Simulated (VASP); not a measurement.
Write the native input for VASP 6.6.1 that does the following.

- Task: single point
- Functional: PBE
- Potentials or basis: VASP PAW PBE potentials, release 64 (Ir, O)
- Cutoff: 600 eV
- k mesh: 10 × 10 × 15
- Occupations: fermi-dirac, width 0.05 eV
- Spin: collinear spin
- Starting moments: [1.0, 1.0, 0.0, 0.0, 0.0, 0.0] μB
- Dipole correction: no
- Further INCAR settings: ALGO = Normal; EDIFF = 1e-06; NBANDS = 34

The structure of IrO2 lies in POSCAR:

```
IrO2
1.0
    4.5582041578      0.0000000000      0.0000000000
    0.0000000000      4.5582041578      0.0000000000
    0.0000000000      0.0000000000      3.1873994844
Ir O
2 4
Direct
    0.0000000000      0.0000000000      0.0000000000
    0.5000000000      0.5000000000      0.5000000000
    0.3081682071      0.3081682071      0.0000000000
    0.1918317929      0.8081682071      0.5000000000
    0.6918317929      0.6918317929      0.0000000000
    0.8081682071      0.1918317929      0.5000000000
```

One way to write it, as run:

INCAR

```
ALGO = Normal
EDIFF = 1E-6
ENCUT = 600
GGA = PE
GGA_COMPAT = False
ISIF = 2
ISMEAR = -1
ISPIN = 2
KPAR = 4
LASPH = True
LCHARG = False
LMAXMIX = 4
LORBIT = 11
LREAL = False
LWAVE = False
MAGMOM = 1 1 0 0 0 0
NBANDS = 34
NELM = 200
PREC = Accurate
SIGMA = 0.05
```

KPOINTS

```
k-points
0
Gamma
  10 10 15
```

Potentials or basis: VASP PAW PBE potentials, release 64 (Ir, O).

Launch:

```sh
$ cat potpaw_PBE.64/Ir/POTCAR potpaw_PBE.64/O/POTCAR > POTCAR
$ mpirun -np 4 vasp_std > vasp.out
```

Results of the run:

The pressure is -1.9 GPa and the largest force is 0.015 eV/Å. The band gap on the k mesh is zero (filled and empty bands overlap). The net moment is 0.00 μB per cell and the valence electrons inside the program's atomic spheres are Ir 8.21; O 4.99.

Caveat: spin-orbit coupling is left out, which moves the levels of the heavy elements.

Wall time 5.3 min on 4 MPI ranks on Oxide Virtual Turin-like Processor (shared host), peak memory 0.66 GiB a rank.
